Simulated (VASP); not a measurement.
# Cu2Ni: single point with PBE

Cu2Ni:

```
CELL_PARAMETERS angstrom
2.52666 0.00000 0.00000
-1.26333 2.18815 0.00000
0.00000 0.00000 12.55282
ATOMIC_POSITIONS crystal
Cu 0.33333 0.66667 0.83054
Cu 0.33333 0.66667 0.16946
Cu 0.33333 0.66667 0.50000
Cu 0.66667 0.33333 0.00000
Ni 0.66667 0.33333 0.33452
Ni 0.66667 0.33333 0.66548
```

```
Program             : VASP 6.6.1
Task                : single point
Functional          : PBE
Potentials or basis : VASP PAW PBE potentials, release 64 (Cu, Ni)
Cutoff              : 600 eV
k mesh              : 18 × 18 × 4
Occupations         : fermi-dirac, width 0.15 eV
Spin                : no spin polarisation
```

```
Pressure               : 0.3 GPa
Largest force          : 0.011 eV/Å
Band gap on the k mesh : zero (bands 32 and 33 overlap by 4.40 eV)
```

Forces on the atoms (eV/Å):
```
Cu   0.000  0.000 -0.011
Cu   0.000  0.000  0.011
Cu   0.000  0.000  0.000
Cu   0.000  0.000  0.000
Ni   0.000  0.000  0.000
Ni   0.000  0.000  0.000
```

Stress tensor (GPa, compression positive):
```
0.33 0.00 0.00
0.00 0.33 0.00
0.00 0.00 0.25
```

Levels at points of the mesh, in eV from the Fermi level:
```
           k point  band 30  band 31  band 32  band 33  band 34  band 35  band 36  band 37
(0.00, 0.00, 0.00)    -1.32    -1.32    -0.76    -0.43    -0.43    -0.41    -0.41     4.31
(0.50, 0.00, 0.00)     0.04     0.13     0.42     0.72     1.44     1.93     2.44     5.69
(0.00, 0.00, 0.50)    -1.44    -1.33    -1.33    -0.43    -0.43    -0.41    -0.41     5.54
(0.50, 0.00, 0.50)     0.04     0.32     0.68     0.83     0.99     2.00     2.46     5.37
```

Wall time 13 min on 1 thread of Oxide Virtual Turin-like Processor (shared host), peak memory 0.38 GiB.

Spin polarisation is off, so any magnetic state and its effect on volume and gap are missing.
